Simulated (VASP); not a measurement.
Here is a VASP 6.6.1 calculation.

INCAR

```
SYSTEM = Si
PREC = Accurate
ENCUT = 520
EDIFF = 1E-7
ISMEAR = 0
SIGMA = 0.02
LREAL = Auto
LASPH = .True.
NELM = 100
ALGO = Normal
ISIF = 2
LWAVE = .False.
LCHARG = .False.
GGA = PE
IBRION = 2
NSW = 80
EDIFFG = -0.03
```

KPOINTS

```
regular mesh
0
Gamma
  2 2 2
  0 0 0
```

The input POSCAR:

```
Si
1.0
    0.0000000000      5.4300000000      5.4300000000
    5.4300000000      0.0000000000      5.4300000000
    5.4300000000      5.4300000000      0.0000000000
Si
17
Direct
    0.0000000000      0.0000000000      0.0000000000
    0.1250000000      0.1250000000      0.1250000000
    0.0000000000      0.0000000000      0.5000000000
    0.1250000000      0.1250000000      0.6250000000
    0.0000000000      0.5000000000      0.0000000000
    0.1250000000      0.6250000000      0.1250000000
    0.0000000000      0.5000000000      0.5000000000
    0.1250000000      0.6250000000      0.6250000000
    0.5000000000      0.0000000000      0.0000000000
    0.6250000000      0.1250000000      0.1250000000
    0.5000000000      0.0000000000      0.5000000000
    0.6250000000      0.1250000000      0.6250000000
    0.5000000000      0.5000000000      0.0000000000
    0.6250000000      0.6250000000      0.1250000000
    0.5000000000      0.5000000000      0.5000000000
    0.6250000000      0.6250000000      0.6250000000
    1.2527390800      0.2513868400      0.2391715100
```

Potentials or basis: VASP PAW PBE potentials, release 64 (Si).

Run with:

```bash
$ cat potpaw_PBE.64/Si/POTCAR > POTCAR
$ mpirun -np 1 vasp_std > vasp.out
```

Question: What does it give for the band gap on the k mesh?

Answer: Zero (bands 34 and 35 overlap by 0.25 eV).

Question: What does it give for the energy gained by relaxing?

Answer: 8.3 meV/atom.

Step by step:
```tsv
step	energy change (eV)	largest force (eV/Å)	pressure (GPa)
1	0.0000	1.1505	5.84
2	-0.1350	0.1805	5.35
3	-0.1354	0.1868	5.33
4	-0.1394	0.1014	5.33
5	-0.1396	0.1043	5.33
6	-0.1407	0.0459	5.34
7	-0.1408	0.0289	5.34
```

Caveat: the k points lie up to 0.50 Å⁻¹ apart.

Timing: the PBE relaxation behind this (17 atoms in its input) took 7.1 min on one MPI rank of Intel Xeon 6975P-C (Granite Rapids). The host was shared, so the time is rough.
